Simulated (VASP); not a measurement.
Set up this calculation in VASP 6.6.1, as the native input.

```yaml
Task: single point
Functional: PBE
Potentials_or_basis: VASP PAW PBE potentials, release 64 (Ga_d, P)
Cutoff: 520 eV
k_mesh: 8 × 6 × 1
Occupations: fermi-dirac, width 0.02 eV
Spin: no spin polarisation
Dipole_correction: yes
Further_INCAR_settings: ALGO = Normal; EDIFF = 1e-07; NBANDS = 16
```

The structure of GaP (GaP (110), 1 layers) lies in POSCAR:

```
GaP
1.0
    3.8933171705      0.0000000000      0.0000000000
    0.0000000000      5.5059819451      0.0000000000
    0.0000000000      0.0000000000     13.0000000000
Ga P
1 1
Direct
    0.2500000000      0.1250000000      0.5000000000
    0.7500000000      0.8750000000      0.5000000000
```

These files were run (other wordings do the same):

INCAR

```
SYSTEM = GaP
PREC = Accurate
ENCUT = 520
EDIFF = 1E-7
ISMEAR = -1
SIGMA = 0.02
LREAL = .FALSE.
LASPH = .TRUE.
NELM = 60
ALGO = Normal
ISIF = 2
LWAVE = .FALSE.
LCHARG = .FALSE.
LDIPOL = .TRUE.
IDIPOL = 3
DIPOL = 0.5 0.5 0.500
GGA = PE
NBANDS = 16
```

KPOINTS

```
regular mesh
0
G
  8 6 1
  0 0 0
```

Potentials or basis: VASP PAW PBE potentials, release 64 (Ga_d, P).

Command:

```console
$ cat potpaw_PBE.64/Ga_d/POTCAR potpaw_PBE.64/P/POTCAR > POTCAR
$ mpirun -np 1 vasp_std > vasp.out
```

Results of the run:

```json
{"Largest force": "1.782 eV/Å", "Band gap on the k mesh": "zero (filled and empty bands overlap)"}
```

Wall time 120 s on 1 thread of AMD EPYC 7R13 Processor (Zen 3) (shared host), peak memory 0.35 GiB.
